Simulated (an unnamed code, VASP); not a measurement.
**GaN in VASP and in the unnamed code**

```
Ga N
1.0
     3.18000    0.00000    0.00000
    -1.59000    2.75396    0.00000
     0.00000    0.00000    5.16600
Ga N
2 2
Cartesian
  0.3750 1.8360 0.0000
  1.9650 0.9180 2.5830
  0.0000 1.8360 1.9373
  1.5900 0.9180 4.5203
```

Change from the starting cell: all Ga atoms moved +0.375 Å, as atom 1 along Cartesian [1 0 0].

Alike in both runs: task single point; functional LDA; k mesh 12 × 12 × 6; occupations gaussian, width 0.05 eV; no spin polarisation.

|  | VASP | unnamed code |
| --- | --- | --- |
| version | VASP 6.6.1 | unnamed code |
| potentials or method | VASP PAW LDA potentials, release 64 (Ga_d, N_h), cutoff 910 eV | scalar-relativistic, plane waves, PAW |
| valence electrons in the cell | 36 | 36 |

The unnamed code gave:

| Quantity | Value |
| --- | --- |
| gap on the k mesh at the Fermi level (eV) | 1.67 |
| least direct gap on the mesh (eV) | 1.67 |
| rms of the force components (eV/Å) | 4.012 |

**Question.** Estimate VASP's values.

**Answer.** gap on the k mesh at the Fermi level (eV): 1.69; least direct gap on the mesh (eV): 1.69; rms of the force components (eV/Å): 4.042.

LDA's correlation is that of Perdew and Zunger in VASP and of Perdew and Wang (1992) in the unnamed code. Atom by atom the forces differ by 0.030 eV/Å (rms over components).

Noted on VASP's run: the cutoff is short for stress, so the pressure is rough.

Cost of the runs:

|  | VASP | unnamed code |
| --- | --- | --- |
| wall time | not given | 37 s |
| run on | 1 core | 1 thread |
| processor | Intel Xeon 6975P-C (Granite Rapids) | not recorded |
| launch command | `mpirun -np 1 vasp_std > vasp.out` | `dft run input.yaml --threads 1 --pin off --max-ram 1228MiB --backend cpu --events-out ev --progress --plain --runs-dir out` |

Each time is that of a single run on a host shared with other jobs, which can slow it. A run may also have computed things that aren't shown. The unnamed code was a development build. These times show the scale of the cost.
